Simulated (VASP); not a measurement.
Here is a VASP 6.6.1 calculation.

File INCAR:

```
SYSTEM = Cs4I
PREC = Accurate
ENCUT = 520
EDIFF = 1E-7
ISMEAR = 0
SIGMA = 0.1
LREAL = .FALSE.
LASPH = .TRUE.
NELM = 100
ALGO = Fast
ISIF = 2
LWAVE = .FALSE.
LCHARG = .TRUE.
GGA = PE
LELF = .TRUE.
LVHAR = .TRUE.
NBANDS = 30
```

File KPOINTS:

```
Automatic mesh
0
G
  6 6 6
  0 0 0
```

Contents of POSCAR:

```
Cs4I
1.0
    7.5915366045      0.0000000000      0.0000000000
    0.0000000000      7.5915366045      0.0000000000
    0.0000000000      0.0000000000      7.5915366045
Cs I
4 1
Direct
    0.5000000000      0.5000000000      0.5000000000
    0.5000000000      0.0000000000      0.0000000000
    0.0000000000      0.5000000000      0.0000000000
    0.0000000000      0.0000000000      0.5000000000
    0.0000000000      0.0000000000      0.0000000000
```

Potentials or basis: VASP PAW PBE potentials, release 64 (Cs_sv, I).

Launch:

```sh
$ cat potpaw_PBE.64/Cs_sv/POTCAR potpaw_PBE.64/I/POTCAR > POTCAR
$ mpirun -np 1 vasp_std > vasp.out
```

**Question.** Predict the pressure.

**Answer.** 0.4 GPa.

**Question.** Estimate the band gap on the k mesh.

**Answer.** Zero (an odd number of electrons rules out a gap without spin polarisation).

Caveat: spin-orbit coupling is left out, which moves the levels of the heavy elements.

The PBE single point behind this (5 atoms in its input) took 9.2 min of wall time on one MPI rank of virtual AMD Turin. The host was shared, so the time is rough.
